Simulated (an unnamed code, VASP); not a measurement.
# One calculation of La3Si2O, two programs

File INCAR:

```
PREC = Accurate ; ENCUT = 520
EDIFF = 1E-6 ; ISMEAR = 0
SIGMA = 0.1 ; LREAL = False
LASPH = True ; NELM = 60
ALGO = Normal ; ISIF = 2
LWAVE = False ; LCHARG = False
GGA = PE ; NBANDS = 32
```

File KPOINTS:

```
regular mesh
0
Gamma
  6 6 6
```

The input POSCAR:

```
La3Si2O
1.0
    2.9181857600      1.6848153300      4.2662707300
   -2.9181857600      1.6848153300      4.2662707300
    0.0000000000     -3.3696306600      4.2662707300
La Si O
3 2 1
Direct
    0.5000000000      0.0000000000      0.0000000000
    0.0000000000      0.5000000000      0.0000000000
    0.0000000000      0.0000000000      0.5000000000
    0.3711514800      0.3711514800      0.3711514800
    0.6288485200      0.6288485200      0.6288485200
    0.0000000000      0.0000000000      0.0000000000
```

Input for the unnamed code:

```yaml
crystal:
  lattice:
    - [2.91818576, 1.68481533, 4.26627073]
    - [-2.91818576, 1.68481533, 4.26627073]
    - [0.0, -3.36963066, 4.26627073]
  atoms:
    - { symbol: La, position: [0.5, 0.0, 0.0] }
    - { symbol: La, position: [0.0, 0.5, 0.0] }
    - { symbol: La, position: [0.0, 0.0, 0.5] }
    - { symbol: Si, position: [0.37115148, 0.37115148, 0.37115148] }
    - { symbol: Si, position: [0.62884852, 0.62884852, 0.62884852] }
    - { symbol: O, position: [0.0, 0.0, 0.0] }
basis:
  ecutwfc: 420
kpoints:
  mp_grid: { grid: [6, 6, 6] }
hamiltonian:
  xc: pbe
scf:
  occupations: { method: gaussian, width: 0.1 }
  lower_state_search: "off"
output:
  forces: true
  stress: true
  eigenvalues: true
```

Change from the starting cell: species swapped into the Lu2AlCo3 type (R-3m, No. 166).

Alike in both runs: task single point; functional PBE; k mesh 6 × 6 × 6; occupations gaussian, width 0.1 eV; no spin polarisation.

```csv
,VASP,unnamed code
version,VASP 6.6.1,unnamed code
potentials or method,"VASP PAW PBE potentials, release 64 (La, Si, O)","scalar-relativistic, plane waves, PAW"
plane-wave cutoff (eV),520,420
valence electrons in the cell,47,47
```

|  | VASP | unnamed code | unnamed code less VASP |
| --- | --- | --- | --- |
| gap on the k mesh at the Fermi level (eV) | none | none | - |
| pressure (GPa) | 7.4 | 7.4 | +0.07 |
| traceless stress, the component that is largest in VASP (GPa) | -22.33 | -22.30 | +0.029 |
| rms of the force components (eV/Å) | 0.231 | 0.231 | -0.0001 |

Atom by atom the forces differ by 0.000 eV/Å (rms over components). A gap of «none» marks a metal or a gap that the smearing closes. The functional is the same, so the differences come from potentials, cutoffs and numerics.

Neither program's run includes spin-orbit coupling.

Cost of the runs:

|  | unnamed code | VASP |
| --- | --- | --- |
| wall time | 11 s | not given |
| run on | 1 thread | 1 core |
| processor | Arm Neoverse V1 | Intel Xeon Platinum 8259CL (Skylake/Cascade Lake) |
| launch command | `dft run input.yaml --threads 1 --pin off --max-ram 2560MiB --backend cpu --events-out ev --progress --plain --runs-dir out` | `mpirun -np 1 vasp_std > vasp.out` |

Each run was timed once on a host shared with other jobs, which can slow it. A run may also have computed things that aren't shown. The unnamed code was a development build. These times show the scale of the cost.
